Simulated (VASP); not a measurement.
# AcAgGe (P-6m2) in VASP: further runs, part 2 of 2

VASP 6.6.1. Earlier steps stand in the parts before.

## 3. Relaxation of shape and atoms at fixed volume, PBEsol (29.39 Å³/atom)

This run uses another cell than the first one, of 29.39 Å³/atom.

INCAR

```
PREC     = Accurate       # precision mode
ENCUT    = 500            # plane-wave cutoff, eV
EDIFF    = 1E-7           # SCF threshold, eV
ISMEAR   = 0              # smearing method
SIGMA    = 0.05           # smearing width, eV
LREAL    = False          # projectors in reciprocal space
LASPH    = True           # aspherical terms in the spheres
NELM     = 200            # most SCF steps
ALGO     = Normal         # electronic algorithm
ISIF     = 4              # what is computed and relaxed
LWAVE    = False          # write WAVECAR
LCHARG   = False          # write CHGCAR
GGA      = PS             # functional
IBRION   = 2              # ionic algorithm
NSW      = 60             # ionic steps
EDIFFG   = -0.04          # ionic threshold
GGA_COMPAT= False        
NELMIN   = 4            
LMAXMIX  = 6              # l up to which the mixer works
```

KPOINTS

```
Automatic mesh
0
Gamma
  6 6 4
```

POSCAR

```
AcAgGe
1.0
    4.6827241058      0.0000000000      0.0000000000
   -2.3413620529      4.0553580345      0.0000000000
    0.0000000000      0.0000000000      4.6436940303
Ac Ag Ge
1 1 1
Direct
    0.0000000000      0.0000000000      0.0000000000
    0.6666666667      0.3333333333      0.5000000000
    0.3333333333      0.6666666667      0.5000000000
```

Potentials or basis: VASP PAW PBE potentials, release 64 (Ac, Ag, Ge_d).

Command:

```bash
$ cat potpaw_PBE.64/Ac/POTCAR potpaw_PBE.64/Ag/POTCAR potpaw_PBE.64/Ge_d/POTCAR > POTCAR
$ mpirun -np 1 vasp_std > vasp.out
```

OUTCAR:

```text
PREC = Accurate
   ENCUT = 500
   EDIFF = 1E-7
   ISMEAR = 0
   LREAL = False
   LASPH = True
   NELM = 200
   ISIF = 4
   GGA = PS
   IBRION = 2
   NSW = 60
   EDIFFG = -0.04
   NELMIN = 4

 ion  position               nearest neighbor table
   1  0.000  0.000  0.000-   2 3.56   2 3.56   2 3.56   2 3.56   2 3.56   2 3.56
   2  0.667  0.333  0.500-   3 2.70   3 2.70   3 2.70   1 3.56   1 3.56   1 3.56   1 3.56   1 3.56
                             1 3.56
   3  0.333  0.667  0.500-   2 2.70   2 2.70   2 2.70

  LATTYP: Found a hexagonal cell.
 ALAT       =     4.6827241058
 C/A-ratio  =     0.9916650918

  Lattice vectors:

 A1 = (   4.6827241058,   0.0000000000,   0.0000000000)
 A2 = (  -2.3413620529,   4.0553580345,   0.0000000000)
 A3 = (   0.0000000000,   0.0000000000,   4.6436940303)

Analysis of symmetry for initial positions (statically):
=====================================================================
 Subroutine PRICEL returns:
 Original cell was already a primitive cell.

 Routine SETGRP: Setting up the symmetry group for a
 hexagonal supercell.

 Subroutine GETGRP returns: Found 12 space group operations
 (whereof 12 operations were pure point group operations)
 out of a pool of 24 trial point group operations.

The static configuration has the point symmetry D_3h.

Analysis of symmetry for dynamics (positions and initial velocities):
=====================================================================
 Subroutine PRICEL returns:
 Original cell was already a primitive cell.

 Routine SETGRP: Setting up the symmetry group for a
 hexagonal supercell.

 Subroutine GETGRP returns: Found 12 space group operations
 (whereof 12 operations were pure point group operations)
 out of a pool of 24 trial point group operations.

The dynamic configuration has the point symmetry D_3h.

 Subroutine INISYM returns: Found 12 space group operations
 (whereof 12 operations are pure point group operations),
 and found     1 'primitive' translations

----------------------------------------------------------------------------------------

                                     Primitive cell

  volume of cell :      88.1843

  direct lattice vectors                    reciprocal lattice vectors
     4.682724106  0.000000000  0.000000000     0.213550911  0.123293676  0.000000000
    -2.341362053  4.055358035  0.000000000     0.000000000  0.246587352  0.000000000
     0.000000000  0.000000000  4.643694030     0.000000000  0.000000000  0.215345799

  length of vectors
     4.682724106  4.682724106  4.643694030     0.246587352  0.246587352  0.215345799

  position of ions in fractional coordinates (direct lattice)
     0.000000000  0.000000000  0.000000000
     0.666666667  0.333333333  0.500000000
     0.333333333  0.666666667  0.500000000

  ion indices of the primitive-cell ions
   primitive index   ion index
                 1           1
                 2           2
                 3           3

----------------------------------------------------------------------------------------

 KPOINTS: Automatic mesh

Automatic generation of k-mesh.
 Grid dimensions read from file:
 generate k-points for:    6    6    4

 Generating k-lattice:

  Cartesian coordinates                     Fractional coordinates (reciprocal lattice)
     0.035591819  0.020548946  0.000000000     0.166666667  0.000000000  0.000000000
     0.000000000  0.041097892  0.000000000     0.000000000  0.166666667  0.000000000
     0.000000000  0.000000000  0.053836450     0.000000000  0.000000000  0.250000000

  Length of vectors
     0.041097892  0.041097892  0.053836450

  Shift w.r.t. Gamma in fractional coordinates (k-lattice)
     0.000000000  0.000000000  0.000000000

 Subroutine IBZKPT returns following result:
 ===========================================

 Found     21 irreducible k-points:

 Following reciprocal coordinates:
            Coordinates               Weight
  0.000000  0.000000  0.000000      1.000000
  0.166667  0.000000  0.000000      6.000000
  0.333333  0.000000  0.000000      6.000000
  0.500000  0.000000  0.000000      3.000000
  0.166667  0.166667  0.000000      6.000000
  0.333333  0.166667  0.000000     12.000000
[... 13 lines left out ...]
  0.333333  0.166667  0.500000     12.000000
  0.333333  0.333333  0.500000      2.000000
   k-points           NKPTS =     21   k-points in BZ     NKDIM =     21   number of bands    NBANDS=     22
   number of dos      NEDOS =    301   number of ions     NIONS =      3
   total plane-waves  NPLWV =  46656
   dimension x,y,z NGX =    36 NGY =   36 NGZ =   36
   dimension x,y,z NGXF=    72 NGYF=   72 NGZF=   72
   ions per type =               1   1   1
   NGX,Y,Z   is equivalent  to a cutoff of  12.78, 12.78, 12.89 a.u.
   NGXF,Y,Z  is equivalent  to a cutoff of  25.56, 25.56, 25.78 a.u.
 SYSTEM =  unknown system
   PREC   = accura    normal or accurate (medium, high low for compatibility)
   ISTART =      0    job   : 0-new  1-cont  2-samecut
   ICHARG =      2    charge: 1-file 2-atom 10-const
   ISPIN  =      1    spin polarized calculation?
   LNONCOLLINEAR =      F non collinear calculations
   LSORBIT =      F    spin-orbit coupling
   LASPH  =      T    aspherical Exc in radial PAW
   ENCUT  =  500.0 eV  36.75 Ry    6.06 a.u.   8.54  8.54  8.47*2*pi/ulx,y,z
   NELM   =    200;   NELMIN=  4; NELMDL= -5     # of ELM steps
   EDIFF  = 0.1E-06   stopping-criterion for ELM
   LREAL  =      F    real-space projection
   EDIFFG = -.4E-01   stopping-criterion for IOM
   NSW    =     60    number of steps for IOM
   IBRION =      2    ionic relax: 0-MD 1-quasi-New 2-CG
   NFREE  =      1    steps in history (QN), initial steepest desc. (CG)
   ISIF   =      4    stress and relaxation
   ISYM   =      2    0-nonsym 1-usesym 2-fastsym
   POTIM  = 0.5000    time-step for ionic-motion
   TEBEG  =    0.0;   TEEND  =   0.0 temperature during run
   PSTRESS=    0.0 pullay stress
   NELECT =      36.0000    total number of electrons
   NUPDOWN=      -1.0000    fix difference up-down
   EMIN   =  10.00;   EMAX   =-10.00  energy-range for DOS
   EFERMI =   0.00;   METHOD = LEGACY
   ISMEAR =     0;   SIGMA  =   0.05  broadening in eV -4-tet -1-fermi 0-gaus
   EFERMI_NEDOS =   21; number of points for ismear=-14 and -15
   IALGO  =     38    algorithm
   IMIX   =      4    mixing-type and parameters
     AMIX     =   0.40;   BMIX     =  1.00
     AMIX_MAG =   1.60;   BMIX_MAG =  1.00
  volume/ion in A,a.u.               =      29.39       198.37
  Fermi-wavevector in a.u.,A,eV,Ry     =   1.214447  2.294972 20.066979  1.474881
  Thomas-Fermi vector in A             =   2.349866
   LORBIT       =      0    0 simple, 1 ext, 2 COOP (PROOUT), +10 PAW based schemes
   GGA     = PS    functional components
   LHFCALC =     F    Hartree Fock is set to
   AEXX    =    0.0000 exact exchange contribution
   IVDW    =     0    specifies the selected vdW correction
   LEPSILON=     F    determine dielectric tensor
   LRPA    =     F    only Hartree local field effects (RPA)
 conjugate gradient relaxation of ions
 non-spin polarized calculation
 Gauss-broadening in eV      SIGMA  =   0.05
  energy-cutoff  :      500.00
  volume of cell :       88.18
 maximum number of plane-waves:      2284
 NGX is ok and might be reduce to    36
   NGX = 17   NGY = 17   NGZ = 17

 number of electron      36.0000004 magnetization

 Free energy of the ion-electron system (eV)
  ---------------------------------------------------
  ext. energy  EPLUGINS =         0.00000000
  ---------------------------------------------------
  free energy    TOTEN  =       -14.14385511 eV

  energy without entropy =      -14.14037944  energy(sigma->0) =      -14.14211728

 E-fermi :   5.5815     XC(G=0): -10.1051

 val. band max:        5.5491332297   @ k =   0.3333   0.1667   0.5000
 cond. band min:       5.6303720575   @ k =   0.3333   0.0000   0.5000
 fundamental gap:      0.0812388278
 Fermi energy:         5.5815432476

 k-point     1 :       0.0000    0.0000    0.0000
  band No.  band energies     occupation
      1     -30.0370      2.00000
      2     -18.0830      2.00000
      3     -18.0830      2.00000
      4     -18.0681      2.00000
      5     -18.0681      2.00000
      6     -18.0661      2.00000
[... 499 lines left out ...]
      6     -18.0640      2.00000
[... 14 lines left out ...]
     21       8.8122      0.00000
     22       9.4147      0.00000

------------------------ aborting loop because EDIFF is reached ----------------------------------------

  FORCE on cell =-STRESS in cart. coord.  units (eV):
  Direction    XX          YY          ZZ          XY          YZ          ZX
  --------------------------------------------------------------------------------------
  -------------------------------------------------------------------------------------
  Total       -4.2518961     -4.2518961     -4.2208182      0.0000000      0.0000000      0.0000000
  in kB      -77.2505983    -77.2505983    -76.6859598      0.0000000      0.0000000      0.0000000
  external PRESSURE =     -77.0623855 kB  Pullay stress =       0.0000000 kB

 VOLUME and BASIS-vectors are now :
 -----------------------------------------------------------------------------
  energy-cutoff  :      500.00
  volume of cell :       88.18
      direct lattice vectors                 reciprocal lattice vectors
     4.682724106  0.000000000  0.000000000     0.213550911  0.123293676  0.000000000
    -2.341362053  4.055358035  0.000000000     0.000000000  0.246587352  0.000000000
     0.000000000  0.000000000  4.643694030     0.000000000  0.000000000  0.215345799

 POSITION                                       TOTAL-FORCE (eV/Angst)
 -----------------------------------------------------------------------------------
      0.00000      0.00000      0.00000         0.000000     -0.000000      0.000000
      2.34136      1.35179      2.32185        -0.000000      0.000000      0.000000
     -0.00000      2.70357      2.32185         0.000000      0.000000      0.000000
 -----------------------------------------------------------------------------------
    total drift:                                0.000001     -0.000001     -0.000000

  FREE ENERGIE OF THE ION-ELECTRON SYSTEM (eV)
  ---------------------------------------------------
  free  energy   TOTEN  =       -14.1438551067 eV

  energy  without entropy=      -14.1403794437  energy(sigma->0) =      -14.14211728

 reached required accuracy - stopping structural energy minimisation
```

It took 82 s on 1 thread of Intel Xeon 8259CL, shared host; peak memory 0.25 GiB.

Results:

* Free energy: -14.1439 eV
* Pressure after relaxing: -7.7 GPa
* Band gap on the k mesh: zero (bands 18 and 19 overlap by 1.00 eV)

Final structure:
```
CELL_PARAMETERS angstrom
4.68272 0.00000 0.00000
-2.34136 4.05536 0.00000
0.00000 0.00000 4.64369
ATOMIC_POSITIONS crystal
Ac 0.00000 0.00000 0.00000
Ag 0.66667 0.33333 0.50000
Ge 0.33333 0.66667 0.50000
```

Caveat: the PAW data sets were made with another functional, which shifts forces and pressure a little; spin-orbit coupling is left out, which moves the levels of the heavy elements.

The gap in the log of VASP goes by the Fermi energy; the results here count the filled bands.